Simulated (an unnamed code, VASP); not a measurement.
Two plane-wave programs on Ta

```
Ta
1.0
     2.35496   -1.64534    0.14544
     2.35496    1.64534    0.14544
    -0.28565    0.00000    4.68402
Ta
2
Cartesian
  1.1056 0.0000 1.2424
  3.3187 0.0000 3.7325
```

Alike in both runs: functional PBE; k mesh 8 × 8 × 4; occupations gaussian, width 0.1 eV; no spin polarisation.

The unnamed code relaxed the structure, and its values are those at the end. VASP's run is a single point on that final structure, the one shown.

```csv
,VASP,unnamed code
version,VASP 6.6.1,unnamed code
potentials or method,"VASP PAW PBE potentials, release 64 (Ta_pv), cutoff 520 eV","scalar-relativistic, plane waves, PAW"
valence electrons in the cell,22,26
```

The unnamed code gave:

* gap on the k mesh at the Fermi level (eV): none
* pressure (GPa): 0.1
* rms of the force components (eV/Å): 0.006

Task: Estimate VASP's values.

Result: gap on the k mesh at the Fermi level (eV): none; pressure (GPa): 0.2; rms of the force components (eV/Å): 0.006.

A gap of «none» marks a metal or a gap that the smearing closes. VASP's potentials hold 22 valence electrons a cell and the unnamed code's 26, so a difference there can come from the potentials and not from the codes.

Neither program's run includes spin-orbit coupling.

How long it took:

- unnamed code: 6.1 s of wall time on 2 threads of an Intel Xeon Platinum 8488C (Sapphire Rapids), started by `dft run input.yaml --threads 2 --pin off --max-ram 5120MiB --backend cpu --events-out ev --progress --plain --runs-dir out`.

Each run was timed once on a shared host, so it is rough. The unnamed code's time covers its whole relaxation, of 6 steps. The unnamed code was a development build. These times show the scale of the cost.
